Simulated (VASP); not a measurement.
# WSe2 in VASP: notebook

The runs below take WSe2 through single point, with PBE+D3(BJ).

Everything below comes from runs of VASP 6.6.1. Logs are shortened: lines on timing, memory, paths and dates and some standing lists are left out, and cuts for length are marked.

### Step 1. The cell of the first run

The cell holds a slab with vacuum, 3 atoms: a = 3.417 Å, b = 3.417 Å, c = 32.000 Å, α = 90.00°, β = 90.00°, γ = 120.00°.

### Step 2. Single point, PBE+D3(BJ)

INCAR

```
SYSTEM = WSe2
PREC = Accurate ; ENCUT = 400
EDIFF = 1E-6 ; ISMEAR = 0
SIGMA = 0.02 ; LREAL = .FALSE.
LASPH = .TRUE. ; NELM = 120
ALGO = Normal ; ISIF = 2
LWAVE = .FALSE. ; LCHARG = .TRUE.
LDIPOL = .TRUE. ; IDIPOL = 3
DIPOL = 0.5 0.5 0.500 ; GGA = PE
IVDW = 12 ; LELF = .TRUE.
LVHAR = .TRUE. ; LVACPOTAV = .TRUE.
NBANDS = 20 ; GGA_COMPAT = .FALSE.
NELMDL = -8
```

KPOINTS

```
Automatic mesh
0
G
  9 9 1
  0 0 0
```

POSCAR

```
WSe2
1.0
    3.4170000000      0.0000000000      0.0000000000
   -1.7085000000      2.9592088047      0.0000000000
    0.0000000000      0.0000000000     32.0000000000
W Se
1 2
Direct
    0.0000000000      0.0000000000      0.5000000000
    0.3333333333      0.6666666667      0.5508125000
    0.3333333333      0.6666666667      0.4491875000
```

Potentials or basis: VASP PAW PBE potentials, release 64 (W_sv, Se).

On the command line:

```console
> cat potpaw_PBE.64/W_sv/POTCAR potpaw_PBE.64/Se/POTCAR > POTCAR
> mpirun -np 1 vasp_std > vasp.out
```

OUTCAR:

```text
SYSTEM = WSe2
   PREC = Accurate
   ENCUT = 400
   EDIFF = 1E-6
   ISMEAR = 0
   LREAL = .FALSE.
   LASPH = .TRUE.
   NELM = 120
   ISIF = 2
   GGA = PE
   IVDW = 12
   NELMDL = -8
 IVDW          = 12

 ion  position               nearest neighbor table
   1  0.000  0.000  0.500-   2 2.56   3 2.56   2 2.56   3 2.56   2 2.56   3 2.56
   2  0.333  0.667  0.551-   1 2.56   1 2.56   1 2.56
   3  0.333  0.667  0.449-   1 2.56   1 2.56   1 2.56

  LATTYP: Found a hexagonal cell.
 ALAT       =     3.4170000000
 C/A-ratio  =     9.3649400059

  Lattice vectors:

 A1 = (   3.4170000000,   0.0000000000,   0.0000000000)
 A2 = (  -1.7085000000,   2.9592088047,   0.0000000000)
 A3 = (   0.0000000000,   0.0000000000,  32.0000000000)

Analysis of symmetry for initial positions (statically):
=====================================================================
 Subroutine PRICEL returns:
 Original cell was already a primitive cell.

 Routine SETGRP: Setting up the symmetry group for a
 hexagonal supercell.

 Subroutine GETGRP returns: Found 12 space group operations
 (whereof 12 operations were pure point group operations)
 out of a pool of 24 trial point group operations.

The static configuration has the point symmetry D_3h.

Analysis of symmetry for dynamics (positions and initial velocities):
=====================================================================
 Subroutine PRICEL returns:
 Original cell was already a primitive cell.

 Routine SETGRP: Setting up the symmetry group for a
 hexagonal supercell.

 Subroutine GETGRP returns: Found 12 space group operations
 (whereof 12 operations were pure point group operations)
 out of a pool of 24 trial point group operations.

The dynamic configuration has the point symmetry D_3h.

 Subroutine INISYM returns: Found 12 space group operations
 (whereof 12 operations are pure point group operations),
 and found     1 'primitive' translations

----------------------------------------------------------------------------------------

                                     Primitive cell

  volume of cell :     323.5717

  direct lattice vectors                    reciprocal lattice vectors
     3.417000000  0.000000000  0.000000000     0.292654375  0.168964082  0.000000000
    -1.708500000  2.959208805  0.000000000     0.000000000  0.337928165  0.000000000
     0.000000000  0.000000000 32.000000000     0.000000000  0.000000000  0.031250000

  length of vectors
     3.417000000  3.417000000 32.000000000     0.337928165  0.337928165  0.031250000

  position of ions in fractional coordinates (direct lattice)
     0.000000000  0.000000000  0.500000000
     0.333333333  0.666666667  0.550812500
     0.333333333  0.666666667  0.449187500

  ion indices of the primitive-cell ions
   primitive index   ion index
                 1           1
                 2           2
                 3           3

----------------------------------------------------------------------------------------

 KPOINTS: Automatic mesh

Automatic generation of k-mesh.
 Grid dimensions read from file:
 generate k-points for:    9    9    1

 Generating k-lattice:

  Cartesian coordinates                     Fractional coordinates (reciprocal lattice)
     0.032517153  0.018773787  0.000000000     0.111111111  0.000000000  0.000000000
     0.000000000  0.037547574  0.000000000     0.000000000  0.111111111  0.000000000
     0.000000000  0.000000000  0.031250000     0.000000000  0.000000000  1.000000000

  Length of vectors
     0.037547574  0.037547574  0.031250000

  Shift w.r.t. Gamma in fractional coordinates (k-lattice)
     0.000000000  0.000000000  0.000000000

 Subroutine IBZKPT returns following result:
 ===========================================

 Found     12 irreducible k-points:

 Following reciprocal coordinates:
            Coordinates               Weight
  0.000000  0.000000  0.000000      1.000000
  0.111111  0.000000  0.000000      6.000000
  0.222222 -0.000000  0.000000      6.000000
  0.333333  0.000000  0.000000      6.000000
  0.444444 -0.000000  0.000000      6.000000
  0.111111  0.111111  0.000000      6.000000
  0.222222  0.111111  0.000000     12.000000
  0.333333  0.111111  0.000000     12.000000
  0.444444  0.111111  0.000000      6.000000
  0.222222  0.222222  0.000000      6.000000
  0.333333  0.222222  0.000000     12.000000
  0.333333  0.333333  0.000000      2.000000
   k-points           NKPTS =     12   k-points in BZ     NKDIM =     12   number of bands    NBANDS=     20
   number of dos      NEDOS =    301   number of ions     NIONS =      3
   total plane-waves  NPLWV = 120960
   dimension x,y,z NGX =    24 NGY =   24 NGZ =  210
   dimension x,y,z NGXF=    48 NGYF=   48 NGZF=  420
   ions per type =               1   2
   NGX,Y,Z   is equivalent  to a cutoff of  11.68, 11.68, 10.91 a.u.
   NGXF,Y,Z  is equivalent  to a cutoff of  23.35, 23.35, 21.82 a.u.
 SYSTEM =  WSe2
   PREC   = accura    normal or accurate (medium, high low for compatibility)
   ISTART =      0    job   : 0-new  1-cont  2-samecut
   ICHARG =      2    charge: 1-file 2-atom 10-const
   ISPIN  =      1    spin polarized calculation?
   LNONCOLLINEAR =      F non collinear calculations
   LSORBIT =      F    spin-orbit coupling
   LASPH  =      T    aspherical Exc in radial PAW
   ENCUT  =  400.0 eV  29.40 Ry    5.42 a.u.   5.57  5.57 52.18*2*pi/ulx,y,z
   NELM   =    120;   NELMIN=  2; NELMDL= -8     # of ELM steps
   EDIFF  = 0.1E-05   stopping-criterion for ELM
   LREAL  =      F    real-space projection
   EDIFFG = 0.1E-04   stopping-criterion for IOM
   NSW    =      0    number of steps for IOM
   IBRION =     -1    ionic relax: 0-MD 1-quasi-New 2-CG
   NFREE  =      0    steps in history (QN), initial steepest desc. (CG)
   ISIF   =      2    stress and relaxation
   ISYM   =      2    0-nonsym 1-usesym 2-fastsym
   POTIM  = 0.5000    time-step for ionic-motion
   TEBEG  =    0.0;   TEEND  =   0.0 temperature during run
   PSTRESS=    0.0 pullay stress
   NELECT =      26.0000    total number of electrons
   NUPDOWN=      -1.0000    fix difference up-down
   EMIN   =  10.00;   EMAX   =-10.00  energy-range for DOS
   EFERMI =   0.00;   METHOD = LEGACY
   ISMEAR =     0;   SIGMA  =   0.02  broadening in eV -4-tet -1-fermi 0-gaus
   EFERMI_NEDOS =   21; number of points for ismear=-14 and -15
   IALGO  =     38    algorithm
   IMIX   =      4    mixing-type and parameters
     AMIX     =   0.40;   BMIX     =  1.00
     AMIX_MAG =   1.60;   BMIX_MAG =  1.00
  volume/ion in A,a.u.               =     107.86       727.86
  Fermi-wavevector in a.u.,A,eV,Ry     =   0.706441  1.334979  6.790104  0.499059
  Thomas-Fermi vector in A             =   1.792222
   LORBIT       =      0    0 simple, 1 ext, 2 COOP (PROOUT), +10 PAW based schemes
   GGA     = PE    functional components
   LHFCALC =     F    Hartree Fock is set to
   AEXX    =    0.0000 exact exchange contribution
   IVDW    =    12    specifies the selected vdW correction
   LEPSILON=     F    determine dielectric tensor
   LRPA    =     F    only Hartree local field effects (RPA)
 non-spin polarized calculation
 Gauss-broadening in eV      SIGMA  =   0.02
  energy-cutoff  :      400.00
  volume of cell :      323.57
 maximum number of plane-waves:      5961
 NGX is ok and might be reduce to    24
   NGX = 11   NGY = 11   NGZ =105

 dipolmoment           0.000000      0.000000      0.000000 electrons x Angstroem

 number of electron      26.0000003 magnetization

 dipolmoment           0.000000      0.000000     -0.000000 electrons x Angstroem

 Free energy of the ion-electron system (eV)
  ---------------------------------------------------
  ext. energy  EPLUGINS =         0.00000000
  ---------------------------------------------------
  free energy    TOTEN  =       -21.55095104 eV

  energy without entropy =      -21.55095104  energy(sigma->0) =      -21.55095104

 E-fermi :  -2.9513     XC(G=0):  -2.4352

 val. band max:       -3.0929506753   @ k =   0.0000   0.0000   0.0000
 cond. band min:      -1.9742158989   @ k =   0.3333   0.3333   0.0000
 fundamental gap:      1.1187347764
 Fermi energy:        -2.9512808878

 k-point     1 :       0.0000    0.0000    0.0000
  band No.  band energies     occupation
      1     -77.2784      2.00000
      2     -41.4425      2.00000
      3     -41.4269      2.00000
      4     -41.4269      2.00000
      5     -17.6259      2.00000
      6     -16.2919      2.00000
[... 12 lines left out ...]
     19       1.7513      0.00000
     20       1.9725      0.00000

 k-point     2 :       0.1111    0.0000    0.0000
  band No.  band energies     occupation
      1     -77.2777      2.00000
      2     -41.4451      2.00000
      3     -41.4390      2.00000
      4     -41.4312      2.00000
      5     -17.4678      2.00000
      6     -16.2210      2.00000
[... 12 lines left out ...]
     19       1.9751      0.00000
     20       2.2977      0.00000

 k-point     3 :       0.2222   -0.0000    0.0000
  band No.  band energies     occupation
      1     -77.2760      2.00000
      2     -41.4911      2.00000
      3     -41.4421      2.00000
      4     -41.4302      2.00000
      5     -17.0364      2.00000
      6     -16.0294      2.00000
[... 12 lines left out ...]
     19       2.5911      0.00000
     20       2.9750      0.00000

 k-point     4 :       0.3333    0.0000    0.0000
  band No.  band energies     occupation
      1     -77.2740      2.00000
      2     -41.5429      2.00000
      3     -41.4544      2.00000
      4     -41.4202      2.00000
      5     -16.4725      2.00000
      6     -15.7857      2.00000
[... 153 lines left out ...]
 k-point    11 :       0.3333    0.2222    0.0000
  band No.  band energies     occupation
      1     -77.2722      2.00000
      2     -41.5584      2.00000
      3     -41.4992      2.00000
      4     -41.4108      2.00000
      5     -15.8619      2.00000
      6     -15.5141      2.00000
[... 12 lines left out ...]
     19       4.1347      0.00000
     20       5.0109      0.00000

 k-point    12 :       0.3333    0.3333    0.0000
  band No.  band energies     occupation
      1     -77.2718      2.00000
      2     -41.5439      2.00000
      3     -41.5249      2.00000
      4     -41.4091      2.00000
      5     -15.7425      2.00000
      6     -15.4568      2.00000
[... 12 lines left out ...]
     19       3.0303      0.00000
     20       5.5066      0.00000

------------------------ aborting loop because EDIFF is reached ----------------------------------------

 vacuum level on the upper side and lower side of the slab       (xc-potential included)        -0.151        -0.151

 Edisp (eV)   -0.94446

 E8    (eV) :    -0.4491

  FORCE on cell =-STRESS in cart. coord.  units (eV):
  Direction    XX          YY          ZZ          XY          YZ          ZX
  --------------------------------------------------------------------------------------
  -------------------------------------------------------------------------------------
  Total      -2.88066    -2.88066     0.78403     0.00000     0.00000    -0.00000
  in kB     -14.26367   -14.26367     3.88217     0.00000     0.00000    -0.00000
  external pressure =       -8.22 kB  Pullay stress =        0.00 kB

 VOLUME and BASIS-vectors are now :
 -----------------------------------------------------------------------------
  energy-cutoff  :      400.00
  volume of cell :      323.57
      direct lattice vectors                 reciprocal lattice vectors
     3.417000000  0.000000000  0.000000000     0.292654375  0.168964082  0.000000000
    -1.708500000  2.959208805  0.000000000     0.000000000  0.337928165  0.000000000
     0.000000000  0.000000000 32.000000000     0.000000000  0.000000000  0.031250000

 POSITION                                       TOTAL-FORCE (eV/Angst)
 -----------------------------------------------------------------------------------
      0.00000      0.00000     16.00000         0.000000      0.000000      0.000000
     -0.00000      1.97281     17.62600        -0.000000      0.000000      0.248702
     -0.00000      1.97281     14.37400         0.000000     -0.000000     -0.248702
 -----------------------------------------------------------------------------------
    total drift:                                0.000000     -0.000000     -0.000000

  FREE ENERGIE OF THE ION-ELECTRON SYSTEM (eV)
  ---------------------------------------------------
  free  energy   TOTEN  =       -22.4954128923 eV

  energy  without entropy=      -22.4954128923  energy(sigma->0) =      -22.49541289

 vacuum level on the upper side and lower side of the slab         2.105         2.105
```

It took 2.7 min on 1 thread of Intel Xeon 8259CL, shared host; peak memory 0.37 GiB.

Results:

```yaml
Free_energy: -22.4954 eV
Largest_force: 0.249 eV/Å
Band_gap_on_the_k_mesh: 1.12 eV, indirect (least direct gap 1.20 eV)
Dispersion_energy_per_atom: -0.315 eV
Ionisation_potential_of_the_upper_face: 5.20 eV
```

Forces in eV/Å, atoms in the order of the input:
```
W    0.000  0.000  0.000
Se   0.000  0.000  0.249
Se   0.000  0.000 -0.249
```

Levels at points of the mesh, in eV from the valence-band top:
| k point | band 9 | band 10 | band 11 | band 12 | band 13 | band 14 | band 15 | band 16 | band 17 | band 18 |
| --- | --- | --- | --- | --- | --- | --- | --- | --- | --- | --- |
| (0.00, 0.00, 0.00) | -2.64 | -1.77 | -1.54 | -1.54 | 0.00 | 2.66 | 2.66 | 2.93 | 2.93 | 4.01 |

Caveat: spin-orbit coupling is left out, which moves the levels of the heavy elements.

[end of part 1 of 2]
